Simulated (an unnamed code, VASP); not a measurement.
# MgCd2Se3: VASP beside the unnamed code

File INCAR:

```
PREC = Accurate
ENCUT = 600
EDIFF = 1E-6
ISMEAR = 0
SIGMA = 0.1
LREAL = F
LASPH = T
NELM = 100
ALGO = Normal
ISIF = 3
LWAVE = F
LCHARG = F
GGA = PE
IBRION = 2
NSW = 90
EDIFFG = -0.04
```

KPOINTS

```
regular mesh
0
Gamma
  6 6 2
```

The input POSCAR:

```
MgCd2Se3
1.0
    4.1330215600      0.0000000000      0.0000000000
   -2.0665107800      3.5793016600      0.0000000000
    0.0000000000      0.0000000000     10.1237939100
Mg Cd Se
1 2 3
Direct
    0.6666666700      0.3333333300      0.3333333300
    0.0000000000      0.0000000000      0.0000000000
    0.3333333300      0.6666666700      0.6666666700
    0.3333333300      0.6666666700      0.9166666700
    0.6666666700      0.3333333300      0.5833333300
    0.0000000000      0.0000000000      0.2500000000
```

Input for the unnamed code:

```yaml
crystal:
  lattice:
    - [4.13302156, 0.0, 0.0]
    - [-2.06651078, 3.57930166, 0.0]
    - [0.0, 0.0, 10.12379391]
  atoms:
    - { symbol: Mg, position: [0.66666667, 0.33333333, 0.33333333] }
    - { symbol: Cd, position: [0.0, 0.0, 0.0] }
    - { symbol: Cd, position: [0.33333333, 0.66666667, 0.66666667] }
    - { symbol: Se, position: [0.33333333, 0.66666667, 0.91666667] }
    - { symbol: Se, position: [0.66666667, 0.33333333, 0.58333333] }
    - { symbol: Se, position: [0.0, 0.0, 0.25] }
basis:
  ecutwfc: 420
kpoints:
  mp_grid: { grid: [6, 6, 2] }
hamiltonian:
  xc: pbe
scf:
  occupations: { method: gaussian, width: 0.1 }
  lower_state_search: "off"
output:
  forces: true
  stress: true
  eigenvalues: true
relax:
  adjacent_minimum: "off"
  f_tol: 0.04
  max_steps: 70
  cell: { stress_tol: 0.4 }
```

Alike in both runs: task relaxation of cell and atoms; functional PBE; k mesh 6 × 6 × 2; occupations gaussian, width 0.1 eV; no spin polarisation.

|  | VASP | unnamed code |
| --- | --- | --- |
| version | VASP 6.6.1 | unnamed code |
| potentials or method | VASP PAW PBE potentials, release 64 (Mg, Cd, Se), cutoff 600 eV | scalar-relativistic, plane waves, PAW |
| valence electrons in the cell | 44 | 98 |

|  | VASP | unnamed code | unnamed code less VASP |
| --- | --- | --- | --- |
| gap on the k mesh at the Fermi level, each at its own relaxed structure (eV) | 0.95 | 0.96 | +0.009 |
| relaxed volume (Å³/atom) | 28.84 | 28.83 | -0.012 |
| relaxed cell length with the largest relative difference (Å) | 10.615 | 10.594 | -0.0203 |

VASP's potentials hold 44 valence electrons a cell and the unnamed code's 98, so a difference there can come from the potentials and not from the codes.

Noted on VASP's run: the volume moved by over 15 %.

Time and hardware:

- unnamed code: 34 s of wall time on 1 thread of an AMD EPYC 7R43 (Zen 3), started by `dft run input.yaml --threads 1 --pin off --max-ram 2560MiB --backend cpu --events-out ev --progress --plain --runs-dir out`.

Each time is that of a single run on a host shared with other jobs, which can slow it. The unnamed code's time covers its whole relaxation, of 4 steps. The unnamed code was a development build. These times show the scale of the cost.
